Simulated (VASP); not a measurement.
# Co (P6_3/mmc) in VASP: notebook, part 2 of 2

VASP 6.6.1.

### Step 3. Single point, PBE, collinear spin, ferromagnetic start

Contents of INCAR:

```
PREC = Accurate ; ENCUT = 520
EDIFF = 1E-6 ; ISMEAR = -1
SIGMA = 0.1 ; LREAL = F
LASPH = T ; NELM = 150
ALGO = Normal ; ISIF = 2
LWAVE = F ; LCHARG = T
ISPIN = 2 ; MAGMOM = 1.7 1.7
LORBIT = 11 ; LMAXMIX = 4
GGA = PE ; LELF = T
LVHAR = T ; NBANDS = 20
```

Contents of KPOINTS:

```
Automatic mesh
0
Gamma
  15 15 8
```

Contents of POSCAR:

```
Co
1.0
    1.2465198935     -2.1590357882      0.0000000000
    1.2465198935      2.1590357882      0.0000000000
    0.0000000000      0.0000000000      4.0369295134
Co
2
Direct
    0.6666666670      0.3333333330      0.2500000000
    0.3333333330      0.6666666670      0.7500000000
```

Potentials or basis: VASP PAW PBE potentials, release 64 (Co).

The run is started by

```
$ cat potpaw_PBE.64/Co/POTCAR > POTCAR
$ mpirun -np 1 vasp_std > vasp.out
```

OUTCAR:

```text
PREC = Accurate
   ENCUT = 520
   EDIFF = 1E-6
   ISMEAR = -1
   LREAL = F
   LASPH = T
   NELM = 150
   ISIF = 2
   ISPIN = 2
   LORBIT = 11
   GGA = PE

 ion  position               nearest neighbor table
   1  0.667  0.333  0.250-   2 2.48   2 2.48   2 2.48   2 2.48   2 2.48   2 2.48
   2  0.333  0.667  0.750-   1 2.48   1 2.48   1 2.48   1 2.48   1 2.48   1 2.48

  LATTYP: Found a hexagonal cell.
 ALAT       =     2.4930397870
 C/A-ratio  =     1.6192800189

  Lattice vectors:

 A1 = (   1.2465198935,  -2.1590357882,   0.0000000000)
 A2 = (   1.2465198935,   2.1590357882,   0.0000000000)
 A3 = (   0.0000000000,   0.0000000000,   4.0369295134)

Analysis of symmetry for initial positions (statically):
=====================================================================
 Subroutine PRICEL returns:
 Original cell was already a primitive cell.

 Routine SETGRP: Setting up the symmetry group for a
 hexagonal supercell.

 Subroutine GETGRP returns: Found 24 space group operations
 (whereof 12 operations were pure point group operations)
 out of a pool of 24 trial point group operations.

The static configuration has the point symmetry D_3d.
 The point group associated with its full space group is D_6h.

Analysis of symmetry for dynamics (positions and initial velocities):
=====================================================================
 Subroutine PRICEL returns:
 Original cell was already a primitive cell.

 Routine SETGRP: Setting up the symmetry group for a
 hexagonal supercell.

 Subroutine GETGRP returns: Found 24 space group operations
 (whereof 12 operations were pure point group operations)
 out of a pool of 24 trial point group operations.

The dynamic configuration has the point symmetry D_3d.
 The point group associated with its full space group is D_6h.

Analysis of structural, dynamic, and magnetic symmetry:
=====================================================================
 Subroutine PRICEL returns:
 Original cell was already a primitive cell.

 Routine SETGRP: Setting up the symmetry group for a
 hexagonal supercell.

 Subroutine GETGRP returns: Found 24 space group operations
 (whereof 12 operations were pure point group operations)
 out of a pool of 24 trial point group operations.

The overall configuration has the point symmetry D_3d.
 The point group associated with its full space group is D_6h.

 Subroutine INISYM returns: Found 24 space group operations
 (whereof 12 operations are pure point group operations),
 and found     1 'primitive' translations

----------------------------------------------------------------------------------------

                                     Primitive cell

  volume of cell :      21.7290

  direct lattice vectors                    reciprocal lattice vectors
     1.246519893 -2.159035788  0.000000000     0.401116743 -0.231584860  0.000000000
     1.246519893  2.159035788  0.000000000     0.401116743  0.231584860  0.000000000
     0.000000000  0.000000000  4.036929513     0.000000000  0.000000000  0.247713020

  length of vectors
     2.493039787  2.493039787  4.036929513     0.463169719  0.463169719  0.247713020

  position of ions in fractional coordinates (direct lattice)
     0.666666667  0.333333333  0.250000000
     0.333333333  0.666666667  0.750000000

[... 68 lines left out ...]
   ISTART =      0    job   : 0-new  1-cont  2-samecut
   ICHARG =      2    charge: 1-file 2-atom 10-const
   ISPIN  =      2    spin polarized calculation?
   LNONCOLLINEAR =      F non collinear calculations
   LSORBIT =      F    spin-orbit coupling
   LASPH  =      T    aspherical Exc in radial PAW
   ENCUT  =  520.0 eV  38.22 Ry    6.18 a.u.   4.64  4.64  7.51*2*pi/ulx,y,z
   NELM   =    150;   NELMIN=  2; NELMDL= -5     # of ELM steps
   EDIFF  = 0.1E-05   stopping-criterion for ELM
   LREAL  =      F    real-space projection
   EDIFFG = 0.1E-04   stopping-criterion for IOM
   NSW    =      0    number of steps for IOM
   IBRION =     -1    ionic relax: 0-MD 1-quasi-New 2-CG
   NFREE  =      0    steps in history (QN), initial steepest desc. (CG)
   ISIF   =      2    stress and relaxation
   ISYM   =      2    0-nonsym 1-usesym 2-fastsym
   POTIM  = 0.5000    time-step for ionic-motion
   TEBEG  =    0.0;   TEEND  =   0.0 temperature during run
   PSTRESS=    0.0 pullay stress
   NELECT =      18.0000    total number of electrons
   NUPDOWN=      -1.0000    fix difference up-down
   EMIN   =  10.00;   EMAX   =-10.00  energy-range for DOS
   EFERMI =   0.00;   METHOD = LEGACY
   ISMEAR =    -1;   SIGMA  =   0.10  broadening in eV -4-tet -1-fermi 0-gaus
   EFERMI_NEDOS =   21; number of points for ismear=-14 and -15
   IALGO  =     38    algorithm
   IMIX   =      4    mixing-type and parameters
     AMIX     =   0.40;   BMIX     =  1.00
     AMIX_MAG =   1.60;   BMIX_MAG =  1.00
  volume/ion in A,a.u.               =      10.86        73.32
  Fermi-wavevector in a.u.,A,eV,Ry     =   1.537513  2.905479 32.163460  2.363948
  Thomas-Fermi vector in A             =   2.644012
   LORBIT       =     11    0 simple, 1 ext, 2 COOP (PROOUT), +10 PAW based schemes
   GGA     = PE    functional components
   LHFCALC =     F    Hartree Fock is set to
   AEXX    =    0.0000 exact exchange contribution
   IVDW    =     0    specifies the selected vdW correction
   LEPSILON=     F    determine dielectric tensor
   LRPA    =     F    only Hartree local field effects (RPA)
 spin polarized calculation
  energy-cutoff  :      520.00
  volume of cell :       21.73
 maximum number of plane-waves:       604
 NGX is ok and might be reduce to    20

 number of electron      17.9999998 magnetization       3.2280602

 Free energy of the ion-electron system (eV)
  ---------------------------------------------------
  ext. energy  EPLUGINS =         0.00000000
  ---------------------------------------------------
  free energy    TOTEN  =       -14.10181143 eV

  energy without entropy =      -14.04108061  energy(sigma->0) =      -14.07144602

 E-fermi :  10.2345     XC(G=0): -13.3958

 val. band max:       10.2298432908   @ k =   0.4000   0.2000   0.5000
 cond. band min:      10.2378644550   @ k =   0.2000  -0.0000   0.0000
 fundamental gap:      0.0080211641
 Fermi energy:        10.2345241468

 spin component 1

 k-point     1 :       0.0000    0.0000    0.0000
  band No.  band energies     occupation
      1       1.3350      1.00000
      2       5.1141      1.00000
      3       7.6230      1.00000
      4       7.6498      1.00000
      5       7.6498      1.00000
      6       7.9590      1.00000
[... 541 lines left out ...]
     19      29.5725      0.00000
     20      38.9942      0.00000

 [... further k-points ...]

 spin component 2

 k-point     1 :       0.0000    0.0000    0.0000
  band No.  band energies     occupation
      1       1.3334      1.00000
      2       6.0564      1.00000
      3       9.2510      0.99995
      4       9.2891      0.99992
      5       9.2891      0.99992
      6       9.6518      0.99706
[... 541 lines left out ...]
     19      29.9214      0.00000
     20      39.2858      0.00000

 [... further k-points ...]

------------------------ aborting loop because EDIFF is reached ----------------------------------------

  FORCE on cell =-STRESS in cart. coord.  units (eV):
  Direction    XX          YY          ZZ          XY          YZ          ZX
  --------------------------------------------------------------------------------------
  -------------------------------------------------------------------------------------
  Total       -0.0585490     -0.0585490     -0.0882005     -0.0000000      0.0000000      0.0000000
  in kB       -4.3170774     -4.3170774     -6.5034171     -0.0000000      0.0000000      0.0000000
  external PRESSURE =      -5.0458573 kB  Pullay stress =       0.0000000 kB

 VOLUME and BASIS-vectors are now :
 -----------------------------------------------------------------------------
  energy-cutoff  :      520.00
  volume of cell :       21.73
      direct lattice vectors                 reciprocal lattice vectors
     1.246519893 -2.159035788  0.000000000     0.401116743 -0.231584860  0.000000000
     1.246519893  2.159035788  0.000000000     0.401116743  0.231584860  0.000000000
     0.000000000  0.000000000  4.036929513     0.000000000  0.000000000  0.247713020

 POSITION                                       TOTAL-FORCE (eV/Angst)
 -----------------------------------------------------------------------------------
      1.24652     -0.71968      1.00923        -0.000000     -0.000000      0.000000
      1.24652      0.71968      3.02770         0.000000      0.000000      0.000000
 -----------------------------------------------------------------------------------
    total drift:                               -0.000000      0.000000     -0.000000

  FREE ENERGIE OF THE ION-ELECTRON SYSTEM (eV)
  ---------------------------------------------------
  free  energy   TOTEN  =       -14.1018114331 eV

  energy  without entropy=      -14.0410806148  energy(sigma->0) =      -14.07144602

 total charge

# of ion       s       p       d       tot
------------------------------------------
    1        0.488   0.520   7.262   8.270
    2        0.488   0.520   7.262   8.270
--------------------------------------------------
tot          0.977   1.040  14.524  16.540

 magnetization (x)

# of ion       s       p       d       tot
------------------------------------------
    1       -0.014  -0.053   1.701   1.634
    2       -0.014  -0.053   1.701   1.634
--------------------------------------------------
tot         -0.029  -0.106   3.403   3.268
```

Wall time 1.7 min (1 thread of AMD EPYC 7R43 (Zen 3), shared host); peak memory 0.17 GiB.

Results:

```yaml
Free_energy: -14.1018 eV
Pressure: -0.5 GPa
Net_moment: 3.23 μB per cell
Site_moments: Co +1.63 μB
Valence_electrons_inside_the_program's_atomic_spheres: Co 8.27
```

### Step 4. Single point, PBE, collinear spin, ferromagnetic start

Contents of INCAR:

```
SYSTEM = Co
PREC = Accurate
ENCUT = 520
EDIFF = 1E-7
ISMEAR = -1
SIGMA = 0.1
LREAL = .False.
LASPH = .True.
NELM = 150
ALGO = Normal
ISIF = 2
LWAVE = .False.
LCHARG = .False.
ISPIN = 2
MAGMOM = 1.7 1.7
LORBIT = 11
LMAXMIX = 4
GGA = PE
NBANDS = 20
```

Contents of KPOINTS:

```
Automatic mesh
0
Gamma
  20 20 11
  0 0 0
```

Contents of POSCAR:

```
Co
1.0
    2.4930397870      0.0000000000      0.0000000000
   -1.2465198935      2.1590357882      0.0000000000
    0.0000000000      0.0000000000      4.0369295134
Co
2
Direct
    0.3333333333      0.6666666667      0.2500000000
    0.6666666667      0.3333333333      0.7500000000
```

The run is started by

```
$ cat potpaw_PBE.64/Co/POTCAR > POTCAR
$ mpirun -np 1 vasp_std > vasp.out
```

Wall time 3.5 min (1 thread of AMD EPYC 7R43 (Zen 3), shared host); peak memory 0.23 GiB.

It converged, with:

```yaml
Free_energy: -14.1011 eV
Pressure: -0.7 GPa
Net_moment: 3.20 μB per cell
Site_moments: Co +1.62 μB
Valence_electrons_inside_the_program's_atomic_spheres: Co 8.27
```

Stress tensor (GPa, compression positive):
```
-0.67  0.00  0.00
 0.00 -0.67  0.00
 0.00  0.00 -0.80
```

Levels at points of the mesh, in eV from the Fermi level:
Spin up:
```csv
k point,band 7,band 8,band 9,band 10,band 11,band 12,band 13,band 14,band 15,band 16
"(0.00, 0.00, 0.00)",-2.27,-1.92,-1.92,-0.83,-0.83,-0.09,6.33,21.98,24.54,24.54
"(0.50, 0.00, 0.00)",-2.18,-0.69,-0.61,-0.55,1.31,3.32,9.67,10.32,12.72,13.94
```
Spin down:
```tsv
k point	band 3	band 4	band 5	band 6	band 7	band 8	band 9	band 10	band 11	band 12
(0.00, 0.00, 0.00)	-0.99	-0.95	-0.95	-0.59	-0.59	-0.16	-0.16	-0.15	1.05	1.05
(0.50, 0.00, 0.00)	-3.23	-1.84	-1.10	-1.03	-0.62	1.17	1.30	1.34	2.53	4.28
```
